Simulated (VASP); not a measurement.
Runs of VASP 6.6.1 on MnAs. The structure is that of space group P6_3/mmc (No. 194), or close to it. The cells are those of the table. 

```csv
task,cell,cutoff (eV),gap on the mesh (eV),pressure (GPa),moment (μB)
relaxation of shape and atoms at fixed volume,"relaxed from a = 3.692, b = 3.692, c = 5.557 Å, angles 90.0, 90.0, 120.0°, 4 atoms",500,none,-1.7,(c)
single point,"a = 3.793, b = 3.793, c = 5.623 Å, angles 90.0, 90.0, 120.0°, 4 atoms",520,none,(b),6.51
single point,"a = 3.543, b = 3.543, c = 5.333 Å, angles 90.0, 90.0, 120.0°, 4 atoms",520,none,9.0,4.78
single point,"a = 3.502, b = 3.502, c = 5.278 Å, angles 90.0, 90.0, 120.0°, 4 atoms",520,none,(a),4.40
single point,"a = 3.741, b = 3.741, c = 5.571 Å, angles 90.0, 90.0, 120.0°, 4 atoms",500,none,-3.0,6.23
```

Alike in all rows: level PBE; potentials or basis VASP PAW PBE potentials, release 64 (Mn_pv, As); spin collinear; k mesh 12 × 12 × 8; smearing gaussian 0.1 eV.

Fill in the values left out.

(a) 13.2; (b) -4.9; (c) 5.95.

Caveats: the cell stands under tension (at least some runs); the cell stands under pressure (at least some runs).

A k mesh can miss the band edges, and the runs leave out spin-orbit coupling on As.

A gap of «none» marks levels without a gap at the run's occupations.

Wall time of the runs with 4 atoms in the input: PBE single point (4 runs), 2.2 to 7.4 min each; PBE cell relaxation, 7.5 min. They ran on one MPI rank of various AMD EPYC and Intel Xeon processors. Launch command: `mpirun -np 1 vasp_std > vasp.out`. Each time covers all that its run computed. The hosts were shared with other jobs, which can slow a run.
